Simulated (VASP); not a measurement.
Here is a VASP 6.6.1 calculation.

File INCAR:

```
SYSTEM = Er
PREC = Accurate
ENCUT = 600
EDIFF = 1E-6
ISMEAR = -1
SIGMA = 0.05
LREAL = .False.
LASPH = .True.
NELM = 200
ALGO = Normal
ISIF = 2
LWAVE = .False.
LCHARG = .False.
ISPIN = 2
MAGMOM = 3
LORBIT = 11
LMAXMIX = 6
GGA = PS
NBANDS = 21
GGA_COMPAT = .False.
```

KPOINTS

```
Automatic mesh
0
Gamma
  12 12 12
  0 0 0
```

POSCAR

```
Er
1.0
   -1.7890535821      1.7890535821      1.7890535821
    1.7890535821     -1.7890535821      1.7890535821
    1.7890535821      1.7890535821     -1.7890535821
Er
1
Direct
    0.0000000000      0.0000000000      0.0000000000
```

Potentials or basis: VASP PAW PBE potentials, release 64 (Er).

Run with:

```console
$ cat potpaw_PBE.64/Er/POTCAR > POTCAR
$ mpirun -np 1 vasp_std > vasp.out
```

Q: Predict the site moments.

A: Er +2.32 μB.

Q: What does it give for the net moment?

A: 2.28 μB per cell.

Caveat: the magnetic or orbital state may not be the lowest. The state reached can hang on the start; a lower one may exist.

The PBEsol single point behind this needed 4.3 min of wall time on one MPI rank of Intel Xeon 8481C. The host was shared, so the time is rough.
